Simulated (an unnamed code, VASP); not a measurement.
# Two plane-wave programs on MgSe

INCAR

```
ALGO = Normal
EDIFF = 1E-6
ENCUT = 600
GGA = PE
GGA_COMPAT = False
ISIF = 2
ISMEAR = 0
LASPH = True
LCHARG = False
LREAL = False
LWAVE = False
NBANDS = 11
NELM = 120
PREC = Accurate
SIGMA = 0.024
```

KPOINTS

```
k-points
0
Gamma
  7 7 10
```

File POSCAR:

```
MgSe
1.0
    4.4902595100      0.0000000000      0.0000000000
   -2.2451297500      3.8886788000      0.0000000000
    0.0000000000      0.0000000000      2.7588116000
Mg Se
1 1
Direct
    0.0000000000      0.0000000000      0.0000000000
    0.6666666700      0.3333333300      0.5000000000
```

Contents of input.yaml:

```yaml
crystal:
  lattice:
    - [4.49025951, 0.0, 0.0]
    - [-2.24512975, 3.8886788, 0.0]
    - [0.0, 0.0, 2.7588116]
  atoms:
    - { symbol: Mg, position: [0.0, 0.0, 0.0] }
    - { symbol: Se, position: [0.66666667, 0.33333333, 0.5] }
hamiltonian:
  xc: pbe
  pseudopotentials: { kind: paw }
kpoints:
  mp_grid: { grid: [7, 7, 10] }
scf:
  occupations: { method: gaussian, width: 0.024 }
output:
  forces: true
  stress: true
  eigenvalues: true
```

Alike in both runs: task single point; functional PBE; k mesh 7 × 7 × 10; occupations gaussian, width 0.024 eV; no spin polarisation.

|  | VASP | unnamed code |
| --- | --- | --- |
| version | VASP 6.6.1 | unnamed code |
| potentials or method | VASP PAW PBE potentials, release 64 (Mg, Se) | unnamed-code PAW |
| plane-wave cutoff (eV) | 600 | 420 |
| valence electrons in the cell | 8 | 26 |

```tsv
	VASP	unnamed code	unnamed code less VASP
gap on the k mesh at the Fermi level (eV)	none	none	-
pressure (GPa)	2.7	2.7	+0.06
traceless stress, the component that is largest in VASP (GPa)	9.14	9.13	-0.017
```

A gap of «none» marks a metal or a gap that the smearing closes. The functional is the same, so the differences come from potentials, cutoffs and numerics. VASP's potentials hold 8 valence electrons a cell and the unnamed code's 26, so a difference there can come from the potentials and not from the codes.

How long it took:

- unnamed code: 2.6 s of wall time on 2 threads of an Arm Neoverse V1, started by `dft run input.yaml --threads 2 --pin off --max-ram 5632MiB --backend cpu --events-out ev --progress --plain --runs-dir out`.

Each run was timed once on a host shared with other jobs, which can slow it. A run may also have computed things that aren't shown. The unnamed code was a development build. These times show the scale of the cost.
